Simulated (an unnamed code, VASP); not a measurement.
**PBr in VASP and in the unnamed code**

File POSCAR:

```
PBr
1.0
    4.9385630000      0.0000000000      0.0000000000
   -2.0623900000      5.1944970000      0.0000000000
   -0.6967810000     -0.6537650000      6.2332560000
Br P
2 2
Direct
    0.6657980000      0.8550130000      0.2427560000
    0.3342020000      0.1449870000      0.7572440000
    0.6407200000      0.4997570000      0.6318710000
    0.3592800000      0.5002430000      0.3681290000
```

File INCAR.step1:

```
SYSTEM = PBr
  PREC = Accurate
  ENCUT = 400
  EDIFF = 1E-5
  ISMEAR = 0
  SIGMA = 0.01
  LREAL = .False.
  LASPH = .True.
  NELM = 120
  ALGO = Normal
  ISIF = 2
  LWAVE = .True.
  LCHARG = .False.
  NBANDS = 20
  GGA = PE
  GGA_COMPAT = .False.
```

Contents of INCAR.step2:

```
SYSTEM = PBr
  PREC = Accurate
  ENCUT = 400
  EDIFF = 1E-6
  ISMEAR = 0
  SIGMA = 0.01
  LREAL = .False.
  LASPH = .True.
  NELM = 120
  ALGO = Normal
  ISIF = 2
  LWAVE = .False.
  LCHARG = .False.
  GGA = PE
  LHFCALC = .True.
  HFSCREEN = 0.2079
  PRECFOCK = Normal
  NBANDS = 20
  ISTART = 1
  GGA_COMPAT = .False.
```

KPOINTS

```
regular mesh
0
Gamma
  4 4 3
  0 0 0
```

Input for the unnamed code:

```yaml
crystal:
  lattice:
    - [4.938563, 0.0, 0.0]
    - [-2.06239, 5.194497, 0.0]
    - [-0.696781, -0.653765, 6.233256]
  atoms:
    - { symbol: Br, position: [0.665798, 0.855013, 0.242756] }
    - { symbol: Br, position: [0.334202, 0.144987, 0.757244] }
    - { symbol: P, position: [0.64072, 0.499757, 0.631871] }
    - { symbol: P, position: [0.35928, 0.500243, 0.368129] }
hamiltonian:
  xc: hse06
  pseudopotentials: { kind: paw }
kpoints:
  mp_grid: { grid: [4, 4, 3] }
scf:
  occupations: { method: gaussian, width: 0.01 }
  exx: { ecutfock_ratio: 4 }
basis:
  ecutwfc: 600
output:
  eigenvalues: true
  forces: true
```

Alike in both runs: task single point; functional HSE06; k mesh 4 × 4 × 3; occupations gaussian, width 0.01 eV; no spin polarisation.

|  | VASP | unnamed code |
| --- | --- | --- |
| version | VASP 6.6.1 | unnamed code |
| potentials or method | VASP PAW PBE potentials, release 64 (Br, P) | scalar-relativistic, plane waves, PAW |
| plane-wave cutoff (eV) | 400 | 600 |
| valence electrons in the cell | 24 | 24 |

```tsv
	VASP	unnamed code	unnamed code less VASP
gap on the k mesh at the Fermi level (eV)	2.29	2.30	+0.010
rms of the force components (eV/Å)	0.337	0.282	-0.0545
```

Atom by atom the forces differ by 0.056 eV/Å (rms over components). With one functional, cell and mesh, what is left measures potentials, basis and numerics.

How long it took:

- unnamed code: 114 s of wall time on 4 threads of an Intel Xeon Platinum 8259CL (Skylake/Cascade Lake), started by `dft run input.yaml --threads 4 --pin off --max-ram 12288MiB --backend cpu --events-out ev --progress --plain --runs-dir out`.

Each run was timed once on a host shared with other jobs, which can slow it. A run may also have computed things that aren't shown. The unnamed code was a development build. These times show the scale of the cost.
